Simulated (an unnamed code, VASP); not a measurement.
**AlGa3Sb4 in VASP and in the unnamed code**

POSCAR

```
AlGa3Sb4
1.0
   -6.1241244055      6.1241244055      0.0000000000
   -6.1244764839     -0.0003520784      6.1242544935
    0.0003520784      6.1244764839      6.1242544935
Al Ga Sb
2 6 8
Direct
    0.0002134400     -0.0002134400     -0.0002134400
    0.5002134400     -0.0002134400     -0.0002134400
    0.0000051575      0.5001477493     -0.0001580643
    0.0000051575     -0.0001580643      0.5001477493
    0.5000051575      0.5001477493     -0.0001580643
    0.5000051575     -0.0001580643      0.5001477493
   -0.0001757879      0.5001757879      0.5001757879
    0.4998242121      0.5001757879      0.5001757879
    0.8746288809      0.8746842447      0.3760579935
    0.3746288809      0.8746842447      0.3760579935
    0.8749521358      0.3750478642      0.3750478642
    0.8757421352      0.8742578648      0.8742578648
    0.3749521358      0.3750478642      0.3750478642
    0.3757421352      0.8742578648      0.8742578648
    0.8746288809      0.3760579935      0.8746842447
    0.3746288809      0.3760579935      0.8746842447
```

File INCAR.step1:

```
PREC     = Accurate       # precision mode
ENCUT    = 550            # plane-wave cutoff, eV
ISMEAR   = 0              # smearing method
SIGMA    = 0.01           # smearing width, eV
LREAL    = False          # projectors in reciprocal space
LASPH    = True           # aspherical terms in the spheres
NELM     = 120            # most SCF steps
NBANDS   = 76             # bands
GGA      = PE             # functional
ALGO     = Normal         # electronic algorithm
EDIFF    = 1E-5           # SCF threshold, eV
LWAVE    = True           # write WAVECAR
LCHARG   = False          # write CHGCAR
GGA_COMPAT= False        
KPAR     = 4
```

Contents of INCAR.step2:

```
PREC     = Accurate       # precision mode
ENCUT    = 550            # plane-wave cutoff, eV
EDIFF    = 1E-6           # SCF threshold, eV
ISMEAR   = 0              # smearing method
SIGMA    = 0.01           # smearing width, eV
LREAL    = False          # projectors in reciprocal space
LASPH    = True           # aspherical terms in the spheres
NELM     = 120            # most SCF steps
ALGO     = Normal         # electronic algorithm
ISIF     = 2              # what is computed and relaxed
LWAVE    = False          # write WAVECAR
LCHARG   = False          # write CHGCAR
METAGGA  = R2SCAN         # meta-GGA
LMIXTAU  = True         
NBANDS   = 76             # bands
ISTART   = 1            
GGA_COMPAT= False        
KPAR     = 4
```

Contents of KPOINTS:

```
Automatic mesh
0
Gamma
  6 6 6
```

Input for the unnamed code:

```yaml
crystal:
  lattice:
    - [-6.1241244041, 6.1241244041, 0.0]
    - [-6.1244764826, -0.0003520785, 6.1242544919]
    - [0.0003520785, 6.1244764826, 6.1242544919]
  atoms:
    - { symbol: Al, position: [0.00021344, -0.00021344, -0.00021344] }
    - { symbol: Al, position: [0.50021344, -0.00021344, -0.00021344] }
    - { symbol: Ga, position: [5.1575e-06, 0.5001477493, -0.0001580642] }
    - { symbol: Ga, position: [5.1575e-06, -0.0001580642, 0.5001477493] }
    - { symbol: Ga, position: [0.5000051575, 0.5001477493, -0.0001580642] }
    - { symbol: Ga, position: [0.5000051575, -0.0001580642, 0.5001477493] }
    - { symbol: Ga, position: [-0.0001757878, 0.5001757878, 0.5001757878] }
    - { symbol: Ga, position: [0.4998242122, 0.5001757878, 0.5001757878] }
    - { symbol: Sb, position: [0.8746288809, 0.8746842446, 0.3760579936] }
    - { symbol: Sb, position: [0.3746288809, 0.8746842446, 0.3760579936] }
    - { symbol: Sb, position: [0.8749521358, 0.3750478642, 0.3750478642] }
    - { symbol: Sb, position: [0.8757421352, 0.8742578648, 0.8742578648] }
    - { symbol: Sb, position: [0.3749521358, 0.3750478642, 0.3750478642] }
    - { symbol: Sb, position: [0.3757421352, 0.8742578648, 0.8742578648] }
    - { symbol: Sb, position: [0.8746288809, 0.3760579936, 0.8746842446] }
    - { symbol: Sb, position: [0.3746288809, 0.3760579936, 0.8746842446] }
basis:
  ecutwfc: 500
kpoints:
  mp_grid: { grid: [6, 6, 6] }
  band_path: { path: [[0.0, 0.0, 0.0], [0.05, 0.0, 0.0]], npoints: 1 }
hamiltonian:
  xc: r2scan
scf:
  occupations: { method: gaussian, width: 0.01 }
  n_extra_bands: 11
output:
  forces: true
  stress: true
  eigenvalues: true
```

Alike in both runs: task single point; functional r2SCAN; k mesh 6 × 6 × 6; occupations gaussian, width 0.01 eV; no spin polarisation.

```csv
,VASP,unnamed code
version,VASP 6.6.1,unnamed code
potentials or method,"VASP PAW PBE potentials, release 64 (Al, Ga_d, Sb)","scalar-relativistic, plane waves, PAW"
plane-wave cutoff (eV),550,500
valence electrons in the cell,124,204
```

```csv
,VASP,unnamed code,unnamed code less VASP
gap on the k mesh at the Fermi level (eV),0.60,0.62,+0.015
least direct gap on the mesh (eV),0.60,0.62,+0.015
pressure (GPa),0.7,0.6,-0.11
rms of the force components (eV/Å),0.003,0.005,+0.0022
```

VASP's potentials were made for PBE, not for r2SCAN. Atom by atom the forces differ by 0.002 eV/Å (rms over components). VASP's potentials hold 124 valence electrons a cell and the unnamed code's 204, so a difference there can come from the potentials and not from the codes.

Spin-orbit coupling is off throughout.

Run times:

- unnamed code: 153 s of wall time on 4 threads of an Intel Xeon at 2.7 GHz, started by `dft run input.yaml --threads 4 --pin off --max-ram 10240MiB --backend cpu --events-out ev --progress --plain --runs-dir out`.

Each time is that of a single run on a host shared with other jobs, which can slow it. A run may also have computed things that aren't shown. The unnamed code was a development build.
